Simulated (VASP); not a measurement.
AlP, 4 atoms in the cell. The cell holds a slab with vacuum, 4 atoms: a = 3.926 Å, b = 3.926 Å, c = 17.518 Å, α = 90.00°, β = 90.00°, γ = 120.00°.  This cell differs from its parent crystal: layers slid over each other.

```yaml
Program: VASP 6.6.1
Task: single point
Functional: PBE
Dispersion: D3(BJ)
Potentials_or_basis: VASP PAW PBE potentials, release 64 (Al, P)
Cutoff: 400 eV
k_mesh: 9 × 9 × 1
Occupations: gaussian, width 0.05 eV
Spin: no spin polarisation
Dipole_correction: yes
Further_INCAR_settings: ALGO = Normal; EDIFF = 1e-06; NBANDS = 16; NELMDL = -8
```

Potentials or basis: VASP PAW PBE potentials, release 64 (Al, P).

Launch:

```sh
$ cat potpaw_PBE.64/Al/POTCAR potpaw_PBE.64/P/POTCAR > POTCAR
$ mpirun -np 1 vasp_std > vasp.out
```

Hardware: 1 thread of Intel(R) Xeon(R) Processor (Emerald Rapids), with other jobs on the host.

How long does it take, and how much memory?

Wall time 53 s on 1 thread of Intel(R) Xeon(R) Processor (Emerald Rapids), with other jobs on the host, peak memory 0.29 GiB. Counts: scf iterations 24, k points 12.
